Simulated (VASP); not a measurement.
B18N17 (a cell with a defect): single point with PBE

B18N17 (a cell with a defect):

```xyz
35
Lattice="7.4650 0.0000 0.0000 -3.7325 6.4649 0.0000 0.0000 0.0000 6.4955" Properties=species:S:1:pos:R:3 pbc="T T T"
B    -0.0001    1.2028    1.6698
B     1.2236    0.9543    5.1062
B    -1.2224    3.3694    1.6102
B    -0.0153    3.1008    4.8368
B    -2.4660    5.5253    1.6486
B    -1.2628    5.2583    4.9037
B     2.4860    1.3082    1.4716
B     3.6992    0.9530    5.0018
B     1.3105    3.2898    1.3818
B     2.4632    3.1075    5.1331
B     0.0192    5.5202    1.4429
B     1.2291    5.2557    4.8314
B     4.9903    1.2077    1.5455
B     6.2022    0.9420    4.8567
B     3.7204    3.3291    1.7925
B     4.9570    3.1005    4.9519
B     2.4993    5.5058    1.5821
B     3.7199    5.2542    5.0140
N    -0.0133    1.6603    4.8971
N     1.2651    0.5323    1.6628
N    -1.2660    3.8185    4.8236
N     0.0347    2.6358    1.6251
N    -2.4998    5.9757    5.0596
N    -1.2246    4.8122    1.5594
N     2.4578    1.6686    5.3306
N     3.7338    0.5378    1.3999
N     1.2296    3.8131    4.8713
N    -0.0251    5.9819    4.8141
N     1.2887    4.7666    1.3990
N     4.9485    1.6607    4.8798
N     6.2240    0.4828    1.6346
N     3.7191    3.8163    5.0989
N     4.9769    2.6406    1.6259
N     2.4756    5.9692    4.8895
N     3.7279    4.7852    1.7237
```

```json
{
  "Program": "VASP 6.6.1",
  "Task": "single point",
  "Functional": "PBE",
  "Potentials or basis": "VASP PAW PBE potentials, release 64 (B, N)",
  "Cutoff": "520 eV",
  "k mesh": "1 × 1 × 1",
  "Occupations": "fermi-dirac, width 0.01 eV",
  "Spin": "collinear spin",
  "Fixed moment": "1 μB",
  "Dipole correction": "no",
  "Further INCAR settings": "LREAL = Auto; ALGO = Normal; EDIFF = 1e-06; NBANDS = 96"
}
```

```yaml
Pressure: 3.0 GPa
Largest_force: 1.558 eV/Å
Net_moment: 1.00 μB per cell
Site_moments: B -0.00, +0.01, +0.02, +0.00, +0.03, +0.15, +0.16 (each value once); N -0.00, +0.01, +0.00, +0.02, +0.03 (each value once) μB
Valence_electrons_inside_the_program's_atomic_spheres: B 2.22, 2.18, 2.14, 2.19, 2.12, 2.20, 1.85, 1.88, 2.16, 2.10, 1.90, 2.21 (each value once); N 4.04, 4.00, 4.01, 3.99, 4.05, 4.02 (each value once)
```

Forces in eV/Å, atoms in the order of the input:
```
B   -0.006  0.074 -0.018
B   -0.049 -0.156 -0.213
B   -0.011  0.022 -0.020
B   -0.022 -0.043  0.088
B   -0.023  0.024 -0.021
B   -0.025 -0.046 -0.009
B    0.040  0.114  0.402
B   -0.059  0.010  0.333
B    0.085  0.112  0.254
B    0.008  0.033 -0.208
B   -0.031  0.053  0.103
B   -0.065  0.005  0.056
B    0.036  0.072  0.041
B   -0.052 -0.024  0.042
B   -0.101 -0.043  0.094
B   -0.017 -0.024  0.013
B    0.025  0.075  0.052
B   -0.049 -0.036 -0.091
N   -0.039 -0.036  0.086
N   -0.003  0.080  0.004
N   -0.006 -0.050  0.038
N    0.027  0.065 -0.001
N   -0.061 -0.101 -0.179
N    0.001  0.063  0.012
N    0.552 -0.561 -1.344
N   -0.004  0.074  0.161
N   -0.035  0.011  0.087
N   -0.029 -0.010  0.124
N    0.000  0.099  0.201
N   -0.036 -0.024  0.110
N    0.020  0.067 -0.022
N   -0.033  0.005 -0.107
N    0.008  0.074 -0.039
N   -0.051 -0.012 -0.010
N    0.004  0.034 -0.017
```

Stress tensor (GPa, compression positive):
```
0.34 1.16 0.20
1.16 1.45 0.35
0.20 0.35 7.22
```

It took 2.7 min on 1 thread of Intel(R) Xeon(R) Processor (Emerald Rapids) (shared host), peak memory 0.47 GiB.

Caveat: the k points lie up to 0.97 Å⁻¹ apart, too coarse for converged energies, forces and pressures; the total moment is fixed, so each spin has its own Fermi level and the state may be an excited one.
